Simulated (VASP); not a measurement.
Write the native input for VASP 6.6.1 that does the following.

```yaml
Task: single point
Functional: PBE
Potentials_or_basis: VASP PAW PBE potentials, release 64 (W_sv, C)
Cutoff: 600 eV
k_mesh: 4 × 4 × 4
Occupations: gaussian, width 0.1 eV
Spin: no spin polarisation
Dipole_correction: no
Further_INCAR_settings: ALGO = Normal; EDIFF = 1e-06; NBANDS = 23
```

The structure of WC4 lies in POSCAR:

```
WC4
1.0
    3.5449138029      0.0000000000      0.0000000000
    0.0000000000      3.5449138029      0.0000000000
    0.0000000000      0.0000000000      3.5449138029
W C
1 4
Direct
    0.0000000000      0.0000000000      0.0000000000
    0.3460821563      0.3460821563      0.3460821563
    0.6539178437      0.6539178437      0.3460821563
    0.3460821563      0.6539178437      0.6539178437
    0.6539178437      0.3460821563      0.6539178437
```

The cell was generated, and may not be a known phase.

One way to write it, as run:

INCAR

```
ALGO = Normal
EDIFF = 1E-6
ENCUT = 600
GGA = PE
GGA_COMPAT = F
ISIF = 2
ISMEAR = 0
LASPH = T
LCHARG = F
LREAL = F
LWAVE = F
NBANDS = 23
NELM = 120
PREC = Accurate
SIGMA = 0.1
```

KPOINTS

```
k-points
0
Gamma
  4 4 4
```

Potentials or basis: VASP PAW PBE potentials, release 64 (W_sv, C).

The run is started by

```sh
$ cat potpaw_PBE.64/W_sv/POTCAR potpaw_PBE.64/C/POTCAR > POTCAR
$ mpirun -np 1 vasp_std > vasp.out
```

It gave:

The pressure is 0.6 GPa, the largest force is 0.101 eV/Å and the band gap on the k mesh is zero (bands 15 and 16 overlap by 0.95 eV).

Caveat: the k points lie up to 0.44 Å⁻¹ apart, too coarse for converged energies and pressures of a metal; spin-orbit coupling is left out, which moves the levels of the heavy elements.

Wall time 12 s on 1 thread of Intel(R) Xeon(R) Processor (Emerald Rapids) (shared host), peak memory 0.16 GiB.
